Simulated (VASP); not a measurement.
# B3Pd in VASP: further runs

Runs on B3Pd. Level: PBE. Tasks: single point.

All numbers are computed with VASP 6.6.1; they aren't measurements. Logs are shortened: lines on timing, memory, paths and dates and some standing lists are left out, and cuts for length are marked.

### 1 The cell of the first run

The structure is cubic, space group Pm-3m (No. 221). Conventional cell: a = 3.286 Å, b = 3.286 Å, c = 3.286 Å, α = 90.00°, β = 90.00°, γ = 90.00°. Within 3.1 Å of B (site symmetry 4/mmm) lie 8 B at 2.32 Å and 4 Pd at 2.32 Å. Pd (site symmetry m-3m) has 12 B at 2.32 Å within 3.1 Å.

### 2 Single point, PBE

File INCAR:

```
  ALGO = Normal
  EDIFF = 1E-6
  ENCUT = 500
  GGA = PE
  GGA_COMPAT = False
  ISIF = 2
  ISMEAR = 0
  LASPH = True
  LCHARG = False
  LREAL = False
  LWAVE = False
  NBANDS = 18
  NELM = 120
  PREC = Accurate
  SIGMA = 0.2
```

File KPOINTS:

```
k-points
0
Gamma
  6 6 6
```

File POSCAR:

```
B3Pd
1.0
    3.2860012224      0.0000000000      0.0000000000
    0.0000000000      3.2860012224      0.0000000000
    0.0000000000      0.0000000000      3.2860012224
B Pd
3 1
Direct
    0.5000000000      0.0000000000      0.0000000000
    0.0000000000      0.5000000000      0.0000000000
    0.0000000000      0.0000000000      0.5000000000
    0.5000000000      0.5000000000      0.5000000000
```

Potentials or basis: VASP PAW PBE potentials, release 64 (B, Pd).

Command:

```bash
> cat potpaw_PBE.64/B/POTCAR potpaw_PBE.64/Pd/POTCAR > POTCAR
> mpirun -np 1 vasp_std > vasp.out
```

OUTCAR:

```text
EDIFF = 1E-6
   ENCUT = 500
   GGA = PE
   ISIF = 2
   ISMEAR = 0
   LASPH = True
   LREAL = False
   NELM = 120
   PREC = Accurate

 ion  position               nearest neighbor table
   1  0.500  0.000  0.000-   4 2.32   4 2.32   4 2.32   4 2.32
   2  0.000  0.500  0.000-   4 2.32   4 2.32   4 2.32   4 2.32
   3  0.000  0.000  0.500-   4 2.32   4 2.32   4 2.32   4 2.32
   4  0.500  0.500  0.500-   1 2.32   2 2.32   3 2.32   1 2.32   2 2.32   1 2.32   3 2.32   1 2.32
                             2 2.32   3 2.32   2 2.32   3 2.32

  LATTYP: Found a simple cubic cell.
 ALAT       =     3.2860012224

  Lattice vectors:

 A1 = (   3.2860012224,   0.0000000000,   0.0000000000)
 A2 = (   0.0000000000,   3.2860012224,   0.0000000000)
 A3 = (   0.0000000000,   0.0000000000,   3.2860012224)

Analysis of symmetry for initial positions (statically):
=====================================================================
 Subroutine PRICEL returns:
 Original cell was already a primitive cell.

 Routine SETGRP: Setting up the symmetry group for a
 simple cubic supercell.

 Subroutine GETGRP returns: Found 48 space group operations
 (whereof 48 operations were pure point group operations)
 out of a pool of 48 trial point group operations.

The static configuration has the point symmetry O_h .

Analysis of symmetry for dynamics (positions and initial velocities):
=====================================================================
 Subroutine PRICEL returns:
 Original cell was already a primitive cell.

 Routine SETGRP: Setting up the symmetry group for a
 simple cubic supercell.

 Subroutine GETGRP returns: Found 48 space group operations
 (whereof 48 operations were pure point group operations)
 out of a pool of 48 trial point group operations.

The dynamic configuration has the point symmetry O_h .

 Subroutine INISYM returns: Found 48 space group operations
 (whereof 48 operations are pure point group operations),
 and found     1 'primitive' translations

----------------------------------------------------------------------------------------

                                     Primitive cell

  volume of cell :      35.4816

  direct lattice vectors                    reciprocal lattice vectors
     3.286001222  0.000000000  0.000000000     0.304321250  0.000000000  0.000000000
     0.000000000  3.286001222  0.000000000     0.000000000  0.304321250  0.000000000
     0.000000000  0.000000000  3.286001222     0.000000000  0.000000000  0.304321250

  length of vectors
     3.286001222  3.286001222  3.286001222     0.304321250  0.304321250  0.304321250

  position of ions in fractional coordinates (direct lattice)
     0.500000000  0.000000000  0.000000000
     0.000000000  0.500000000  0.000000000
     0.000000000  0.000000000  0.500000000
     0.500000000  0.500000000  0.500000000

  ion indices of the primitive-cell ions
   primitive index   ion index
                 1           1
                 2           2
                 3           3
                 4           4

----------------------------------------------------------------------------------------

 KPOINTS: k-points

Automatic generation of k-mesh.
 Grid dimensions read from file:
 generate k-points for:    6    6    6

 Generating k-lattice:

  Cartesian coordinates                     Fractional coordinates (reciprocal lattice)
     0.050720208  0.000000000  0.000000000     0.166666667  0.000000000  0.000000000
     0.000000000  0.050720208  0.000000000     0.000000000  0.166666667  0.000000000
     0.000000000  0.000000000  0.050720208     0.000000000  0.000000000  0.166666667

  Length of vectors
     0.050720208  0.050720208  0.050720208

  Shift w.r.t. Gamma in fractional coordinates (k-lattice)
     0.000000000  0.000000000  0.000000000

 Subroutine IBZKPT returns following result:
 ===========================================

 Found     20 irreducible k-points:

 Following reciprocal coordinates:
            Coordinates               Weight
  0.000000  0.000000  0.000000      1.000000
  0.166667  0.000000  0.000000      6.000000
  0.333333  0.000000  0.000000      6.000000
  0.500000  0.000000  0.000000      3.000000
  0.166667  0.166667  0.000000     12.000000
  0.333333  0.166667  0.000000     24.000000
[... 12 lines left out ...]
  0.500000  0.500000  0.333333      6.000000
  0.500000  0.500000  0.500000      1.000000
   k-points           NKPTS =     20   k-points in BZ     NKDIM =     20   number of bands    NBANDS=     18
   number of dos      NEDOS =    301   number of ions     NIONS =      4
   total plane-waves  NPLWV =  13824
   dimension x,y,z NGX =    24 NGY =   24 NGZ =   24
   dimension x,y,z NGXF=    48 NGYF=   48 NGZF=   48
   ions per type =               3   1
   NGX,Y,Z   is equivalent  to a cutoff of  12.14, 12.14, 12.14 a.u.
   NGXF,Y,Z  is equivalent  to a cutoff of  24.28, 24.28, 24.28 a.u.
 SYSTEM =  unknown system
   PREC   = accura    normal or accurate (medium, high low for compatibility)
   ISTART =      0    job   : 0-new  1-cont  2-samecut
   ICHARG =      2    charge: 1-file 2-atom 10-const
   ISPIN  =      1    spin polarized calculation?
   LNONCOLLINEAR =      F non collinear calculations
   LSORBIT =      F    spin-orbit coupling
   LASPH  =      T    aspherical Exc in radial PAW
   ENCUT  =  500.0 eV  36.75 Ry    6.06 a.u.   5.99  5.99  5.99*2*pi/ulx,y,z
   NELM   =    120;   NELMIN=  2; NELMDL= -5     # of ELM steps
   EDIFF  = 0.1E-05   stopping-criterion for ELM
   LREAL  =      F    real-space projection
   EDIFFG = 0.1E-04   stopping-criterion for IOM
   NSW    =      0    number of steps for IOM
   IBRION =     -1    ionic relax: 0-MD 1-quasi-New 2-CG
   NFREE  =      0    steps in history (QN), initial steepest desc. (CG)
   ISIF   =      2    stress and relaxation
   ISYM   =      2    0-nonsym 1-usesym 2-fastsym
   POTIM  = 0.5000    time-step for ionic-motion
   TEBEG  =    0.0;   TEEND  =   0.0 temperature during run
   PSTRESS=    0.0 pullay stress
   NELECT =      19.0000    total number of electrons
   NUPDOWN=      -1.0000    fix difference up-down
   EMIN   =  10.00;   EMAX   =-10.00  energy-range for DOS
   EFERMI =   0.00;   METHOD = LEGACY
   ISMEAR =     0;   SIGMA  =   0.20  broadening in eV -4-tet -1-fermi 0-gaus
   EFERMI_NEDOS =   21; number of points for ismear=-14 and -15
   IALGO  =     38    algorithm
   IMIX   =      4    mixing-type and parameters
     AMIX     =   0.40;   BMIX     =  1.00
     AMIX_MAG =   1.60;   BMIX_MAG =  1.00
  volume/ion in A,a.u.               =       8.87        59.86
  Fermi-wavevector in a.u.,A,eV,Ry     =   1.329408  2.512217 24.045928  1.767326
  Thomas-Fermi vector in A             =   2.458573
   LORBIT       =      0    0 simple, 1 ext, 2 COOP (PROOUT), +10 PAW based schemes
   GGA     = PE    functional components
   LHFCALC =     F    Hartree Fock is set to
   AEXX    =    0.0000 exact exchange contribution
   IVDW    =     0    specifies the selected vdW correction
   LEPSILON=     F    determine dielectric tensor
   LRPA    =     F    only Hartree local field effects (RPA)
 non-spin polarized calculation
 Gauss-broadening in eV      SIGMA  =   0.20
  energy-cutoff  :      500.00
  volume of cell :       35.48
 maximum number of plane-waves:       922
 NGX is ok and might be reduce to    24
   NGX = 11   NGY = 11   NGZ = 11

 number of electron      19.0000009 magnetization

 Free energy of the ion-electron system (eV)
  ---------------------------------------------------
  ext. energy  EPLUGINS =         0.00000000
  ---------------------------------------------------
  free energy    TOTEN  =       -19.92450693 eV

  energy without entropy =      -19.87823787  energy(sigma->0) =      -19.90137240

 E-fermi :  10.3033     XC(G=0): -12.7631

 val. band max:       10.2878894474   @ k =   0.5000   0.5000   0.3333
 cond. band min:      10.3122885859   @ k =   0.3333   0.1667   0.0000
 fundamental gap:      0.0243991384
 Fermi energy:        10.3032757703

 k-point     1 :       0.0000    0.0000    0.0000
  band No.  band energies     occupation
      1      -4.6456      2.00000
      2       2.7222      2.00000
      3       2.7222      2.00000
      4       5.5043      2.00000
      5       5.5043      2.00000
      6       5.5043      2.00000
[... 10 lines left out ...]
     17      17.5483      0.00000
     18      17.5483      0.00000

 k-point     2 :       0.1667    0.0000    0.0000
  band No.  band energies     occupation
      1      -4.2925      2.00000
      2       2.1012      2.00000
      3       2.8034      2.00000
      4       4.3919      2.00000
      5       4.3919      2.00000
      6       5.4773      2.00000
[... 10 lines left out ...]
     17      16.8933      0.00000
     18      17.0764      0.00000

 k-point     3 :       0.3333    0.0000    0.0000
  band No.  band energies     occupation
      1      -3.2689      2.00000
      2       0.3189      2.00000
      3       2.9794      2.00000
      4       3.5717      2.00000
      5       3.5717      2.00000
      6       5.5794      2.00000
[... 10 lines left out ...]
     17      16.8812      0.00000
     18      19.5118      0.00000

 k-point     4 :       0.5000    0.0000    0.0000
  band No.  band energies     occupation
      1      -1.8322      2.00000
      2      -1.4886      2.00000
      3       3.0755      2.00000
      4       3.2805      2.00000
      5       3.2805      2.00000
      6       5.6048      2.00000
[... 291 lines left out ...]
      4       3.2263      2.00000
      5       3.6182      2.00000
      6       3.9004      2.00000
[... 10 lines left out ...]
     17      18.0281      0.00000
     18      18.1179      0.00000

 k-point    19 :       0.5000    0.5000    0.3333
  band No.  band energies     occupation
      1       0.2689      2.00000
      2       1.2440      2.00000
      3       1.2440      2.00000
      4       3.1431      2.00000
      5       4.1402      2.00000
      6       4.1406      2.00000
[... 10 lines left out ...]
     17      18.2114      0.00000
     18      18.6666      0.00000

 k-point    20 :       0.5000    0.5000    0.5000
  band No.  band energies     occupation
      1       1.1735      2.00000
      2       1.1735      2.00000
      3       1.1735      2.00000
      4       2.7433      2.00000
      5       4.2340      2.00000
      6       4.2340      2.00000
[... 10 lines left out ...]
     17      18.7713      0.00000
     18      18.7713      0.00000

------------------------ aborting loop because EDIFF is reached ----------------------------------------

  FORCE on cell =-STRESS in cart. coord.  units (eV):
  Direction    XX          YY          ZZ          XY          YZ          ZX
  --------------------------------------------------------------------------------------
  -------------------------------------------------------------------------------------
  Total       -0.0850055     -0.0850055     -0.0850055      0.0000000      0.0000000     -0.0000000
  in kB       -3.8384388     -3.8384388     -3.8384388      0.0000000      0.0000000     -0.0000000
  external PRESSURE =      -3.8384388 kB  Pullay stress =       0.0000000 kB

 VOLUME and BASIS-vectors are now :
 -----------------------------------------------------------------------------
  energy-cutoff  :      500.00
  volume of cell :       35.48
      direct lattice vectors                 reciprocal lattice vectors
     3.286001222  0.000000000  0.000000000     0.304321250  0.000000000  0.000000000
     0.000000000  3.286001222  0.000000000     0.000000000  0.304321250  0.000000000
     0.000000000  0.000000000  3.286001222     0.000000000  0.000000000  0.304321250

 POSITION                                       TOTAL-FORCE (eV/Angst)
 -----------------------------------------------------------------------------------
      1.64300      0.00000      0.00000         0.000000      0.000000      0.000000
      0.00000      1.64300      0.00000         0.000000      0.000000      0.000000
      0.00000      0.00000      1.64300         0.000000      0.000000      0.000000
      1.64300      1.64300      1.64300         0.000000      0.000000      0.000000
 -----------------------------------------------------------------------------------
    total drift:                                0.000000      0.000000     -0.000000

  FREE ENERGIE OF THE ION-ELECTRON SYSTEM (eV)
  ---------------------------------------------------
  free  energy   TOTEN  =       -19.9245069336 eV

  energy  without entropy=      -19.8782378737  energy(sigma->0) =      -19.90137240
```

It took 18 s on 1 thread of AMD EPYC 7R13, shared host; peak memory 0.11 GiB.

What came out:

- Free energy: -19.9245 eV
- Pressure: -0.4 GPa

### 3 Single point, PBE

File INCAR:

```
PREC = Accurate
ENCUT = 500
EDIFF = 1E-6
ISMEAR = 0
SIGMA = 0.2
LREAL = False
LASPH = True
NELM = 120
ALGO = Normal
ISIF = 2
LWAVE = False
LCHARG = False
GGA = PE
NBANDS = 18
GGA_COMPAT = False
```

File KPOINTS:

```
Automatic mesh
0
Gamma
  6 6 6
```

File POSCAR:

```
B3Pd
1.0
    3.2867265194      0.0000000000      0.0000000000
    0.0000000000      3.2867265194      0.0000000000
    0.0000000000      0.0000000000      3.2867265194
B Pd
3 1
Direct
    0.0000000000      0.5000000000      0.5000000000
    0.5000000000      0.0000000000      0.5000000000
    0.5000000000      0.5000000000      0.0000000000
    0.0000000000      0.0000000000      0.0000000000
```

Potentials or basis: VASP PAW PBE potentials, release 64 (B, Pd).

Command:

```bash
> cat potpaw_PBE.64/B/POTCAR potpaw_PBE.64/Pd/POTCAR > POTCAR
> mpirun -np 1 vasp_std > vasp.out
```

It took 20 s on 1 thread of AMD EPYC 7R13, shared host; peak memory 0.11 GiB.

It converged, with:

* Free energy: -19.9244 eV
* Pressure: -0.6 GPa

Levels at points of the mesh, in eV from the Fermi level:
```
           k point  band 6  band 7  band 8  band 9  band 10  band 11  band 12  band 13
(0.00, 0.00, 0.00)   -4.79   -4.60   -4.60   -4.60     2.02     2.02     2.89     2.89
(0.50, 0.00, 0.00)   -4.69   -4.03   -0.45   -0.45    -0.45     0.84     0.84     1.97
(0.50, 0.50, 0.00)   -6.39   -4.17   -2.91   -2.87     0.40     2.81     2.81     3.41
(0.50, 0.50, 0.50)   -6.06   -6.06   -3.98   -3.98    -0.04    -0.04    -0.04     2.28
```

### 4 Single point, PBE

File INCAR:

```
SYSTEM = B3Pd
ALGO = Normal
EDIFF = 1E-6
ENCUT = 500
GGA = PE
GGA_COMPAT = .False.
ISIF = 2
ISMEAR = 0
LASPH = .True.
LCHARG = .False.
LREAL = .False.
LWAVE = .False.
NBANDS = 18
NELM = 120
PREC = Accurate
SIGMA = 0.2
```

File KPOINTS:

```
k-points
0
Gamma
  6 6 6
  0 0 0
```

File POSCAR:

```
B3Pd
1.0
    3.3357405404      0.0000000000      0.0000000000
    0.0000000000      3.3357405404      0.0000000000
    0.0000000000      0.0000000000      3.1832976248
B Pd
3 1
Direct
    0.0000000000      0.5000000000      0.0000000000
    0.5000000000      0.0000000000      0.0000000000
    0.0000000000      0.0000000000      0.5000000000
    0.5000000000      0.5000000000      0.5000000000
```

Potentials or basis: VASP PAW PBE potentials, release 64 (B, Pd).

Command:

```bash
> cat potpaw_PBE.64/B/POTCAR potpaw_PBE.64/Pd/POTCAR > POTCAR
> mpirun -np 1 vasp_std > vasp.out
```

OUTCAR:

```text
SYSTEM = B3Pd
   EDIFF = 1E-6
   ENCUT = 500
   GGA = PE
   ISIF = 2
   ISMEAR = 0
   LASPH = .True.
   LREAL = .False.
   NELM = 120
   PREC = Accurate

 ion  position               nearest neighbor table
   1  0.000  0.500  0.000-   4 2.31   4 2.31   4 2.31   4 2.31
   2  0.500  0.000  0.000-   4 2.31   4 2.31   4 2.31   4 2.31
   3  0.000  0.000  0.500-   4 2.36   4 2.36   4 2.36   4 2.36
   4  0.500  0.500  0.500-   1 2.31   2 2.31   1 2.31   2 2.31   2 2.31   2 2.31   1 2.31   1 2.31
[... 706 lines left out ...]
  Direction    XX          YY          ZZ          XY          YZ          ZX
  --------------------------------------------------------------------------------------
  -------------------------------------------------------------------------------------
  Total       -0.1103803     -0.1103803      0.1679116      0.0000000      0.0000000     -0.0000000
  in kB       -4.9927575     -4.9927575      7.5950287      0.0000000      0.0000000     -0.0000000
  external PRESSURE =      -0.7968288 kB  Pullay stress =       0.0000000 kB

 VOLUME and BASIS-vectors are now :
 -----------------------------------------------------------------------------
  energy-cutoff  :      500.00
  volume of cell :       35.42
      direct lattice vectors                 reciprocal lattice vectors
     3.335740540  0.000000000  0.000000000     0.299783508  0.000000000  0.000000000
     0.000000000  3.335740540  0.000000000     0.000000000  0.299783508  0.000000000
     0.000000000  0.000000000  3.183297625     0.000000000  0.000000000  0.314139649

 POSITION                                       TOTAL-FORCE (eV/Angst)
 -----------------------------------------------------------------------------------
      0.00000      1.66787      0.00000         0.000000      0.000000      0.000000
      1.66787      0.00000      0.00000         0.000000      0.000000      0.000000
      0.00000      0.00000      1.59165         0.000000      0.000000      0.000000
      1.66787      1.66787      1.59165         0.000000      0.000000      0.000000
 -----------------------------------------------------------------------------------
    total drift:                                0.000000      0.000000     -0.000000

  FREE ENERGIE OF THE ION-ELECTRON SYSTEM (eV)
  ---------------------------------------------------
  free  energy   TOTEN  =       -19.9223135603 eV

  energy  without entropy=      -19.8788676257  energy(sigma->0) =      -19.90059059
```

stdout:

```text
POSCAR found type information on POSCAR B Pd
 POSCAR found :  2 types and       4 ions
 scaLAPACK will be used
 LDA part: xc-table for (Slater+PW92), standard interpolation
 POSCAR, INCAR and KPOINTS ok, starting setup
 FFT: planning ... GRIDC
 FFT: planning ... GRID_SOFT
 FFT: planning ... GRID
 WAVECAR not read
 entering main loop
```

It took 7.4 s on 1 thread of Intel Xeon 6975P-C (Granite Rapids), shared host; peak memory 0.15 GiB.

Results:

```
Free energy : -19.9223 eV
Pressure    : -0.1 GPa
```

Stress tensor (GPa, compression positive):
```
-0.50  0.00  0.00
 0.00 -0.50  0.00
 0.00  0.00  0.76
```

(Continued in part 2 of 2.)
